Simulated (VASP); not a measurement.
Crystal: Ca2ScGaC6N6.

```
Ca Sc Ga C N
1.0
     0.00000    5.18600    5.18600
     5.18600    0.00000    5.18600
     5.18600    5.18600    0.00000
Ca Sc Ga C N
2 1 1 6 6
Direct
  0.25000 0.25000 0.25000
  0.75000 0.75000 0.75000
  0.50000 0.50000 0.50000
  0.00000 0.00000 0.00000
  0.81720 0.18280 0.18280
  0.18280 0.81720 0.18280
  0.18280 0.18280 0.81720
  0.18280 0.81720 0.81720
  0.81720 0.18280 0.81720
  0.81720 0.81720 0.18280
  0.70440 0.29560 0.29560
  0.29560 0.70440 0.29560
  0.29560 0.29560 0.70440
  0.29560 0.70440 0.70440
  0.70440 0.29560 0.70440
  0.70440 0.70440 0.29560
```

| Quantity | Value |
| --- | --- |
| Program | VASP 6.6.1 |
| Task | relaxation of cell and atoms |
| Functional | PBE |
| Potentials or basis | VASP PAW PBE potentials, release 64 (Ca_sv, Sc_sv, Ga_d, C, N) |
| Cutoff | 600 eV |
| k mesh | 4 × 4 × 4 |
| Occupations | gaussian, width 0.1 eV |
| Spin | no spin polarisation |

At the start: pressure 12.8 GPa; volume 17.43 Å³/atom.

Task: How do energy, volume and symmetry change on relaxing?

Result: Over 21 steps the energy falls by 149.5 meV/atom and the volume is 20.74 Å³/atom (+18.9 %); space group Fm-3m (No. 225, to 0.1 Å) before and after.

Step by step:
```
step  energy change (eV)  largest force (eV/Å)  pressure (GPa)  volume (Å³)
   1              0.0000                1.8180           12.83       278.95
   2             -0.2446                6.8780           -8.16       339.20
   3             -1.3891                4.5831           -0.16       308.11
   4             -2.3461                1.0869            1.05       330.85
   5             -2.3537                0.6950            0.86       329.03
   6             -2.3769                0.2004           -0.27       333.32
   7             -2.3772                0.2573           -0.40       333.85
   8             -2.3815                0.1603           -0.30       334.54
   9             -2.3824                0.2725           -0.23       335.09
  10             -2.3854                0.1042           -0.41       335.41
  11             -2.3860                0.0718           -0.52       335.63
  12             -2.3879                0.0506           -0.38       335.15
  13             -2.3888                0.1603           -0.17       334.48
  14             -2.3901                0.0606           -0.22       333.93
  15             -2.3902                0.0568           -0.24       333.66
  16             -2.3906                0.0414           -0.17       333.28
  17             -2.3909                0.1151            0.02       332.37
  18             -2.3912                0.0720            0.01       332.06
  19             -2.3912                0.0444            0.01       331.83
  20             -2.3913                0.0417            0.01       331.83
  21             -2.3916                0.0338            0.01       331.81
```

Final structure:
```
CELL_PARAMETERS angstrom
0.00000 5.49481 5.49481
5.49481 0.00000 5.49481
5.49481 5.49481 0.00000
ATOMIC_POSITIONS crystal
Ca 0.25000 0.25000 0.25000
Ca 0.75000 0.75000 0.75000
Sc 0.50000 0.50000 0.50000
Ga 0.00000 0.00000 0.00000
C 0.80556 0.19444 0.19444
C 0.19444 0.80556 0.19444
C 0.19444 0.19444 0.80556
C 0.19444 0.80556 0.80556
C 0.80556 0.19444 0.80556
C 0.80556 0.80556 0.19444
N 0.69780 0.30220 0.30220
N 0.30220 0.69780 0.30220
N 0.30220 0.30220 0.69780
N 0.30220 0.69780 0.69780
N 0.69780 0.30220 0.69780
N 0.69780 0.69780 0.30220
```

Caveat: the volume moved by over 15 % at a fixed basis, so the end points are rough.
